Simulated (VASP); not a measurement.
GaSe:

```
CELL_PARAMETERS angstrom
3.74200 0.00000 0.00000
-1.87100 3.24067 0.00000
0.00000 0.00000 15.91900
ATOMIC_POSITIONS crystal
Ga 0.33333 0.66667 0.17700
Ga 0.66667 0.33333 0.67700
Ga 0.33333 0.66667 0.32300
Ga 0.66667 0.33333 0.82300
Se 0.33333 0.66667 0.60000
Se 0.66667 0.33333 0.10000
Se 0.33333 0.66667 0.90000
Se 0.66667 0.33333 0.40000
```

```yaml
Program: VASP 6.6.1
Task: relaxation of cell and atoms
Functional: PBE
Dispersion: D3(BJ)
Potentials_or_basis: VASP PAW PBE potentials, release 64 (Ga_d, Se)
Cutoff: 500 eV
k_mesh: 6 × 6 × 2
Occupations: gaussian, width 0.01 eV
Spin: no spin polarisation
```

At the start: pressure 1.1 GPa; volume 24.13 Å³/atom.

Q: How do energy, volume and symmetry change on relaxing?

A: Over 17 steps the energy falls by 16.8 meV/atom and the volume is 24.61 Å³/atom (+2.0 %); space group P6_3/mmc (No. 194, to 0.1 Å) before and after.

The path:
```csv
step,energy change (eV),largest force (eV/Å),pressure (GPa),volume (Å³)
1,0.0000,1.2173,1.09,193.04
2,-0.1073,0.3768,0.33,197.62
3,-0.1245,0.0120,0.46,196.31
4,-0.1307,0.0439,-0.16,198.36
5,-0.1307,0.0467,-0.21,198.54
6,-0.1326,0.0175,-0.06,198.20
7,-0.1327,0.0307,0.00,198.09
8,-0.1327,0.0292,0.00,198.10
9,-0.1329,0.0261,-0.01,198.05
10,-0.1333,0.0164,-0.06,197.92
11,-0.1336,0.0199,-0.14,197.66
12,-0.1337,0.0151,-0.13,197.55
13,-0.1339,0.0062,-0.06,197.22
14,-0.1339,0.0269,0.06,196.56
15,-0.1339,0.0122,0.00,196.93
16,-0.1340,0.0101,0.00,196.91
17,-0.1340,0.0036,-0.01,196.84
```

Final structure:
```
Ga Se
1.0
     3.77540    0.00000    0.00000
    -1.88770    3.26959    0.00000
     0.00000    0.00000   15.94623
Ga Se
4 4
Direct
  0.33333 0.66667 0.17336
  0.66667 0.33333 0.67336
  0.33333 0.66667 0.32664
  0.66667 0.33333 0.82664
  0.33333 0.66667 0.59950
  0.66667 0.33333 0.09950
  0.33333 0.66667 0.90050
  0.66667 0.33333 0.40050
```

Cost: a run of the PBE+D3(BJ) cell relaxation behind this (8 atoms in its input) took 18 min (wall time) on one MPI rank of Intel Xeon Platinum 8375C (Ice Lake). The command was `mpirun -np 1 vasp_std > vasp.out`. The host was shared with other jobs, which can slow a run.
